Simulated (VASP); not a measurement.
# Cr (R-3m) in VASP: single point with PBEsol

Aim: the single point of Cr with PBEsol.

Program: VASP 6.6.1. These are calculated values, not measurements. Logs are shortened: lines on timing, memory, paths and dates and some standing lists are left out, and cuts for length are marked.

## Step 1: The cell of the first run

It takes space group R-3m (No. 166, trigonal). Conventional cell: a = 2.478 Å, b = 2.478 Å, c = 6.472 Å, α = 90.00°, β = 90.00°, γ = 120.00°. Within 3.3 Å of Cr (site symmetry -3m) lie 12 Cr at 2.48 to 2.59 Å.

## Step 2: Single point, PBEsol

Contents of INCAR:

```
PREC = Accurate
ENCUT = 520
EDIFF = 1E-6
ISMEAR = 0
SIGMA = 0.1
LREAL = False
LASPH = True
NELM = 80
ALGO = Fast
ISIF = 2
LWAVE = False
LCHARG = True
GGA = PS
LELF = True
LVHAR = True
NBANDS = 25
```

Contents of KPOINTS:

```
Automatic mesh
0
Gamma
  21 21 7
```

Contents of POSCAR:

```
Cr
1.0
    2.4780709020      0.0000000000      0.0000000000
   -1.2390354510      2.1460723535      0.0000000000
    0.0000000000      0.0000000000      6.4722472161
Cr
3
Direct
    0.0000000000      0.0000000000      0.0000000000
    0.3333333333      0.6666666667      0.3333333333
    0.6666666667      0.3333333333      0.6666666667
```

Potentials or basis: VASP PAW PBE potentials, release 64 (Cr_pv).

Launch:

```console
$ cat potpaw_PBE.64/Cr_pv/POTCAR > POTCAR
$ mpirun -np 1 vasp_std > vasp.out
```

OUTCAR:

```text
PREC = Accurate
   ENCUT = 520
   EDIFF = 1E-6
   ISMEAR = 0
   LREAL = False
   LASPH = True
   NELM = 80
   ISIF = 2
   GGA = PS

 ion  position               nearest neighbor table
   1  0.000  0.000  0.000-   2 2.59   3 2.59   2 2.59   3 2.59   3 2.59   2 2.59
   2  0.333  0.667  0.333-   1 2.59   1 2.59   1 2.59   3 2.59   3 2.59   3 2.59
   3  0.667  0.333  0.667-   1 2.59   1 2.59   1 2.59   2 2.59   2 2.59   2 2.59

  LATTYP: Found a hexagonal cell.
 ALAT       =     2.4780709020
 C/A-ratio  =     2.6118087303

  Lattice vectors:

 A1 = (   2.4780709020,   0.0000000000,   0.0000000000)
 A2 = (  -1.2390354510,   2.1460723535,   0.0000000000)
 A3 = (   0.0000000000,   0.0000000000,   6.4722472161)

Analysis of symmetry for initial positions (statically):
=====================================================================
 Subroutine PRICEL returns following result:

  LATTYP: Found a trigonal (rhomboedric) cell.
 ALAT       =     2.5887038842
 COS(alpha) =     0.5418236059

  Lattice vectors:

 A1 = (   1.2390354509,  -0.7153574511,   2.1574157385)
 A2 = (  -0.0000000001,   1.4307149024,   2.1574157385)
 A3 = (  -1.2390354508,  -0.7153574513,   2.1574157391)

   3 primitive cells build up your supercell.

 Routine SETGRP: Setting up the symmetry group for a
 hexagonal supercell.

 Subroutine GETGRP returns: Found 12 space group operations
 (whereof 12 operations were pure point group operations)
 out of a pool of 24 trial point group operations.

The static configuration has the point symmetry D_3d.

Analysis of symmetry for dynamics (positions and initial velocities):
=====================================================================
 Subroutine PRICEL returns following result:

  LATTYP: Found a trigonal (rhomboedric) cell.
 ALAT       =     2.5887038842
 COS(alpha) =     0.5418236059

  Lattice vectors:

 A1 = (   1.2390354509,  -0.7153574511,   2.1574157385)
 A2 = (  -0.0000000001,   1.4307149024,   2.1574157385)
 A3 = (  -1.2390354508,  -0.7153574513,   2.1574157391)

   3 primitive cells build up your supercell.

 Routine SETGRP: Setting up the symmetry group for a
 hexagonal supercell.

 Subroutine GETGRP returns: Found 12 space group operations
 (whereof 12 operations were pure point group operations)
 out of a pool of 24 trial point group operations.

The dynamic configuration has the point symmetry D_3d.

 Subroutine INISYM returns: Found 12 space group operations
 (whereof 12 operations are pure point group operations),
 and found     3 'primitive' translations

----------------------------------------------------------------------------------------

                                     Primitive cell

  volume of cell :      11.4734

  direct lattice vectors                    reciprocal lattice vectors
     1.239035451 -0.715357451  2.157415738     0.403539705 -0.232983757  0.154505841
    -0.000000000  1.430714902  2.157415738     0.000000000  0.465967514  0.154505841
    -1.239035451 -0.715357451  2.157415739    -0.403539705 -0.232983757  0.154505841

  length of vectors
     2.588703884  2.588703884  2.588703885     0.490915247  0.490915247  0.490915247

  position of ions in fractional coordinates (direct lattice)
     0.000000000  0.000000000  0.000000000

  ion indices of the primitive-cell ions
   primitive index   ion index
                 1           1

----------------------------------------------------------------------------------------

 KPOINTS: Automatic mesh

Automatic generation of k-mesh.
 Grid dimensions read from file:
 generate k-points for:   21   21    7

 Generating k-lattice:

  Cartesian coordinates                     Fractional coordinates (reciprocal lattice)
     0.019216176  0.011094465  0.000000000     0.047619048  0.000000000  0.000000000
     0.000000000  0.022188929  0.000000000     0.000000000  0.047619048  0.000000000
     0.000000000  0.000000000  0.022072263     0.000000000  0.000000000  0.142857143

  Length of vectors
     0.022188929  0.022188929  0.022072263

  Shift w.r.t. Gamma in fractional coordinates (k-lattice)
     0.000000000  0.000000000  0.000000000

 Subroutine IBZKPT returns following result:
 ===========================================

 Found    303 irreducible k-points:

 Following reciprocal coordinates:
            Coordinates               Weight
  0.000000  0.000000  0.000000      1.000000
  0.047619  0.000000  0.000000      6.000000
  0.095238  0.000000  0.000000      6.000000
  0.142857  0.000000  0.000000      6.000000
  0.190476  0.000000  0.000000      6.000000
  0.238095  0.000000  0.000000      6.000000
[... 16 lines left out ...]
  0.142857  0.095238  0.000000     12.000000
  0.190476  0.095238  0.000000     12.000000
 [... further k-points ...]
   k-points           NKPTS =    303   k-points in BZ     NKDIM =    303   number of bands    NBANDS=     25
   number of dos      NEDOS =    301   number of ions     NIONS =      3
   total plane-waves  NPLWV =  15552
   dimension x,y,z NGX =    18 NGY =   18 NGZ =   48
   dimension x,y,z NGXF=    36 NGYF=   36 NGZF=   96
   ions per type =               3
   NGX,Y,Z   is equivalent  to a cutoff of  12.08, 12.08, 12.33 a.u.
   NGXF,Y,Z  is equivalent  to a cutoff of  24.15, 24.15, 24.66 a.u.
 SYSTEM =  unknown system
   PREC   = accura    normal or accurate (medium, high low for compatibility)
   ISTART =      0    job   : 0-new  1-cont  2-samecut
   ICHARG =      2    charge: 1-file 2-atom 10-const
   ISPIN  =      1    spin polarized calculation?
   LNONCOLLINEAR =      F non collinear calculations
   LSORBIT =      F    spin-orbit coupling
   LASPH  =      T    aspherical Exc in radial PAW
   ENCUT  =  520.0 eV  38.22 Ry    6.18 a.u.   4.61  4.61 12.03*2*pi/ulx,y,z
   NELM   =     80;   NELMIN=  2; NELMDL= -5     # of ELM steps
   EDIFF  = 0.1E-05   stopping-criterion for ELM
   LREAL  =      F    real-space projection
   EDIFFG = 0.1E-04   stopping-criterion for IOM
   NSW    =      0    number of steps for IOM
   IBRION =     -1    ionic relax: 0-MD 1-quasi-New 2-CG
   NFREE  =      0    steps in history (QN), initial steepest desc. (CG)
   ISIF   =      2    stress and relaxation
   ISYM   =      2    0-nonsym 1-usesym 2-fastsym
   POTIM  = 0.5000    time-step for ionic-motion
   TEBEG  =    0.0;   TEEND  =   0.0 temperature during run
   PSTRESS=    0.0 pullay stress
   NELECT =      36.0000    total number of electrons
   NUPDOWN=      -1.0000    fix difference up-down
   EMIN   =  10.00;   EMAX   =-10.00  energy-range for DOS
   EFERMI =   0.00;   METHOD = LEGACY
   ISMEAR =     0;   SIGMA  =   0.10  broadening in eV -4-tet -1-fermi 0-gaus
   EFERMI_NEDOS =   21; number of points for ismear=-14 and -15
   IALGO  =     68    algorithm
   IMIX   =      4    mixing-type and parameters
     AMIX     =   0.40;   BMIX     =  1.00
     AMIX_MAG =   1.60;   BMIX_MAG =  1.00
  volume/ion in A,a.u.               =      11.47        77.43
  Fermi-wavevector in a.u.,A,eV,Ry     =   1.661771  3.140293 37.572271  2.761484
  Thomas-Fermi vector in A             =   2.748777
   LORBIT       =      0    0 simple, 1 ext, 2 COOP (PROOUT), +10 PAW based schemes
   GGA     = PS    functional components
   LHFCALC =     F    Hartree Fock is set to
   AEXX    =    0.0000 exact exchange contribution
   IVDW    =     0    specifies the selected vdW correction
   LEPSILON=     F    determine dielectric tensor
   LRPA    =     F    only Hartree local field effects (RPA)
 non-spin polarized calculation
 RMM-DIIS sequential band-by-band and
 Gauss-broadening in eV      SIGMA  =   0.10
  energy-cutoff  :      520.00
  volume of cell :       34.42
 maximum number of plane-waves:       943
   NGX =  9   NGY =  9   NGZ = 25

 number of electron      35.9999955 magnetization

 Free energy of the ion-electron system (eV)
  ---------------------------------------------------
  ext. energy  EPLUGINS =         0.00000000
  ---------------------------------------------------
  free energy    TOTEN  =       -29.53301516 eV

  energy without entropy =      -29.51084883  energy(sigma->0) =      -29.52193200

 E-fermi :  10.7009     XC(G=0): -13.8568

 val. band max:       10.7006047559   @ k =  -0.1905   0.4286   0.1429
 cond. band min:      10.7014876789   @ k =   0.2381   0.0000   0.2857
 fundamental gap:      0.0008829230
 Fermi energy:        10.7008765934

 k-point     1 :       0.0000    0.0000    0.0000
  band No.  band energies     occupation
      1     -32.2373      2.00000
      2     -32.2373      2.00000
      3     -31.6175      2.00000
      4     -31.5143      2.00000
      5     -31.5143      2.00000
      6     -31.5143      2.00000
[... 17 lines left out ...]
     24      12.7119      0.00000
     25      12.7119      0.00000

 k-point     2 :       0.0476    0.0000    0.0000
  band No.  band energies     occupation
      1     -32.2335      2.00000
      2     -32.2332      2.00000
      3     -31.6187      2.00000
      4     -31.5407      2.00000
      5     -31.5270      2.00000
      6     -31.5243      2.00000
[... 17 lines left out ...]
     24      12.5476      0.00000
     25      12.6590      0.00000

 k-point     3 :       0.0952    0.0000    0.0000
  band No.  band energies     occupation
      1     -32.2231      2.00000
      2     -32.2208      2.00000
      3     -31.6228      2.00000
      4     -31.6015      2.00000
      5     -31.5685      2.00000
      6     -31.5482      2.00000
[... 17 lines left out ...]
     24      12.3696      0.00000
     25      12.7952      0.00000

 k-point     4 :       0.1429    0.0000    0.0000
  band No.  band energies     occupation
      1     -32.2093      2.00000
      2     -32.2016      2.00000
      3     -31.6900      2.00000
      4     -31.6427      2.00000
      5     -31.6400      2.00000
      6     -31.6178      2.00000
[... 17 lines left out ...]
     24      12.1917      0.00000
     25      13.0551      0.00000

 k-point     5 :       0.1905    0.0000    0.0000
  band No.  band energies     occupation
      1     -32.1974      2.00000
      2     -32.1793      2.00000
      3     -31.7947      2.00000
      4     -31.7580      2.00000
      5     -31.7273      2.00000
      6     -31.6351      2.00000
[... 17 lines left out ...]
     24      12.1278      0.00000
     25      13.1693      0.00000

 k-point     6 :       0.2381    0.0000    0.0000
  band No.  band energies     occupation
      1     -32.1966      2.00000
      2     -32.1652      2.00000
      3     -31.8951      2.00000
      4     -31.8951      2.00000
      5     -31.8134      2.00000
      6     -31.6487      2.00000
[... 17 lines left out ...]
     24      12.3083      0.00000
     25      13.7122      0.00000
[... 393 lines left out ...]
 k-point    21 :       0.4762    0.0476    0.0000
  band No.  band energies     occupation
      1     -32.4082      2.00000
      2     -32.4082      2.00000
      3     -32.4055      2.00000
      4     -31.9065      2.00000
      5     -31.8141      2.00000
      6     -31.8141      2.00000
[... 17 lines left out ...]
     24      13.6070      0.00000
     25      15.1064      0.00000

 k-point    22 :       0.0952    0.0952    0.0000
  band No.  band energies     occupation
      1     -32.1969      2.00000
      2     -32.1969      2.00000
      3     -31.7092      2.00000
      4     -31.7092      2.00000
      5     -31.6811      2.00000
      6     -31.6353      2.00000
[... 17 lines left out ...]
     24      12.4386      0.00000
     25      12.4386      0.00000

 k-point    23 :       0.1429    0.0952    0.0000
  band No.  band energies     occupation
      1     -32.1865      2.00000
      2     -32.1788      2.00000
      3     -31.8051      2.00000
      4     -31.7926      2.00000
      5     -31.7791      2.00000
      6     -31.6482      2.00000
[... 17 lines left out ...]
     24      12.2720      0.00000
     25      12.5650      0.00000

 k-point    24 :       0.1905    0.0952    0.0000
  band No.  band energies     occupation
      1     -32.1884      2.00000
      2     -32.1694      2.00000
      3     -31.9173      2.00000
      4     -31.8946      2.00000
      5     -31.8447      2.00000
      6     -31.6662      2.00000
[... 17 lines left out ...]
     24      12.5829      0.00000
     25      12.6900      0.00000

 [... further k-points ...]

------------------------ aborting loop because EDIFF is reached ----------------------------------------

  FORCE on cell =-STRESS in cart. coord.  units (eV):
  Direction    XX          YY          ZZ          XY          YZ          ZX
  --------------------------------------------------------------------------------------
  -------------------------------------------------------------------------------------
  Total       -0.1235582     -0.1235582     -0.1144214      0.0000000      0.0000000      0.0000000
  in kB       -5.7513394     -5.7513394     -5.3260417      0.0000000      0.0000000      0.0000000
  external PRESSURE =      -5.6095735 kB  Pullay stress =       0.0000000 kB

 VOLUME and BASIS-vectors are now :
 -----------------------------------------------------------------------------
  energy-cutoff  :      520.00
  volume of cell :       34.42
      direct lattice vectors                 reciprocal lattice vectors
     2.478070902  0.000000000  0.000000000     0.403539705  0.232983757  0.000000000
    -1.239035451  2.146072354  0.000000000     0.000000000  0.465967514  0.000000000
     0.000000000  0.000000000  6.472247216     0.000000000  0.000000000  0.154505841

 POSITION                                       TOTAL-FORCE (eV/Angst)
 -----------------------------------------------------------------------------------
      0.00000      0.00000      0.00000        -0.000000      0.000000     -0.000000
     -0.00000      1.43071      2.15742         0.000000      0.000000     -0.000000
      1.23904      0.71536      4.31483        -0.000000     -0.000000      0.000000
 -----------------------------------------------------------------------------------
    total drift:                                0.000000      0.000000     -0.000000

  FREE ENERGIE OF THE ION-ELECTRON SYSTEM (eV)
  ---------------------------------------------------
  free  energy   TOTEN  =       -29.5330151638 eV

  energy  without entropy=      -29.5108488289  energy(sigma->0) =      -29.52193200
```

Run time: 4.6 min. Hardware: 1 thread of Oxide Virtual Turin-like, shared host; peak memory 0.25 GiB.

What came out:

* Free energy: -29.5330 eV
* Pressure: -0.6 GPa
* Band gap on the k mesh: zero (band 18 reaches 11.51 eV, above the bottom of band 19 at 10.39 eV)

Caveat: the PAW data sets were made with another functional, which shifts forces and pressure a little; the run has no spin polarisation. Spin polarisation is off, so any magnetic state and its effect on volume and gap are missing.
